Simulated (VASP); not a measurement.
Wanted: the native input for a VASP 6.6.1 run.

```yaml
Task: single point
Functional: PBE
Potentials_or_basis: VASP PAW PBE potentials, release 64 (Ti_sv, W_sv)
Cutoff: 520 eV
k_mesh: 12 × 12 × 12
Occupations: gaussian, width 0.1 eV
Spin: no spin polarisation
Dipole_correction: no
Further_INCAR_settings: ALGO = Fast; EDIFF = 1e-06; NBANDS = 35
```

The structure of TiW3 lies in POSCAR:

```
TiW3
1.0
    4.0413808677      0.0000000000      0.0000000000
    0.0000000000      4.0413808677      0.0000000000
    0.0000000000      0.0000000000      4.0413808677
Ti W
1 3
Direct
    0.0000000000      0.0000000000      0.0000000000
    0.5000000000      0.0000000000      0.5000000000
    0.5000000000      0.5000000000      0.0000000000
    0.0000000000      0.5000000000      0.5000000000
```

The input as run:

INCAR

```
  ALGO = Fast
  EDIFF = 1E-6
  ENCUT = 520
  GGA = PE
  ISIF = 2
  ISMEAR = 0
  LASPH = T
  LCHARG = F
  LREAL = F
  LWAVE = F
  NBANDS = 35
  NELM = 60
  PREC = Accurate
  SIGMA = 0.1
```

KPOINTS

```
k-points
0
Gamma
  12 12 12
```

Potentials or basis: VASP PAW PBE potentials, release 64 (Ti_sv, W_sv).

Launch:

```sh
$ cat potpaw_PBE.64/Ti_sv/POTCAR potpaw_PBE.64/W_sv/POTCAR > POTCAR
$ mpirun -np 1 vasp_std > vasp.out
```

It gave:

| Property | Result |
| --- | --- |
| Pressure | 0.1 GPa |
| Band gap on the k mesh | zero (bands 27 and 28 overlap by 3.20 eV) |

Caveat: spin-orbit coupling is left out, which moves the levels of the heavy elements.

Run time: 8 min on 1 thread of Oxide Virtual Turin-like Processor, with other jobs on the host, peak memory 0.25 GiB.
